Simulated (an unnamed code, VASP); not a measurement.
**LuF: VASP beside the unnamed code**

The input INCAR:

```
  PREC = Accurate
  ENCUT = 600
  EDIFF = 1E-6
  ISMEAR = 0
  SIGMA = 0.2
  LREAL = False
  LASPH = True
  NELM = 80
  ALGO = Normal
  ISIF = 3
  LWAVE = False
  LCHARG = False
  GGA = PE
  IBRION = 2
  NSW = 36
  EDIFFG = -0.08
```

KPOINTS

```
regular mesh
0
Gamma
  8 8 8
```

POSCAR

```
LuF
1.0
   -1.7729708200      1.7729708200      5.2801587000
    1.7729708200     -1.7729708200      5.2801587000
    1.7729708200      1.7729708200     -5.2801587000
Lu F
2 2
Direct
    0.1110000000      0.1110000000      0.0000000000
    0.8890000000      0.8890000000      0.0000000000
    0.3230000100      0.3230000100      0.0000000000
    0.6769999900      0.6769999900      0.0000000000
```

Input for the unnamed code:

```yaml
crystal:
  lattice:
    - [-1.77297082, 1.77297082, 5.2801587]
    - [1.77297082, -1.77297082, 5.2801587]
    - [1.77297082, 1.77297082, -5.2801587]
  atoms:
    - { symbol: Lu, position: [0.111, 0.111, 0.0] }
    - { symbol: Lu, position: [0.889, 0.889, 0.0] }
    - { symbol: F, position: [0.32300001, 0.32300001, 0.0] }
    - { symbol: F, position: [0.67699999, 0.67699999, 0.0] }
basis:
  ecutwfc: 420
kpoints:
  mp_grid: { grid: [8, 8, 8] }
hamiltonian:
  xc: pbe
scf:
  occupations: { method: gaussian, width: 0.2 }
  lower_state_search: "off"
output:
  forces: true
  stress: true
  eigenvalues: true
relax:
  adjacent_minimum: "off"
  f_tol: 0.08
  max_steps: 16
  cell: { stress_tol: 0.8 }
```

Change from the starting cell: species swapped into the HgF type (I4/mmm, No. 139).

Alike in both runs: task relaxation of cell and atoms; functional PBE; k mesh 8 × 8 × 8; occupations gaussian, width 0.2 eV; no spin polarisation.

|  | VASP | unnamed code |
| --- | --- | --- |
| version | VASP 6.6.1 | unnamed code |
| potentials or method | VASP PAW PBE potentials, release 64 (Lu, F) | scalar-relativistic, plane waves, PAW |
| plane-wave cutoff (eV) | 600 | 420 |
| valence electrons in the cell | 64 | 64 |

```tsv
	VASP	unnamed code	unnamed code less VASP
gap on the k mesh at the Fermi level, each at its own relaxed structure (eV)	none	none	-
relaxed volume (Å³/atom)	17.89	17.97	+0.075
relaxed length of the cell vector where the two differ most in proportion (Å)	6.862	6.915	+0.0531
```

A gap of «none» marks a metal or a gap that the smearing closes.

Spin-orbit coupling is off throughout.

Time and hardware:

|  | VASP | unnamed code |
| --- | --- | --- |
| wall time | not given | 258 s |
| run on | 1 core | 1 thread |
| processor | AMD EPYC 9R45 (Zen 5) | Intel Xeon at 2.5 GHz (Skylake/Cascade Lake) |
| launch command | `mpirun -np 1 vasp_std > vasp.out` | `dft run input.yaml --threads 1 --pin off --max-ram 2560MiB --backend cpu --events-out ev --progress --plain --runs-dir out` |

Each time is that of a single run on a shared host, so it is rough. The unnamed code's time covers its whole relaxation, of 10 steps. The unnamed code was a development build. These times show the scale of the cost.
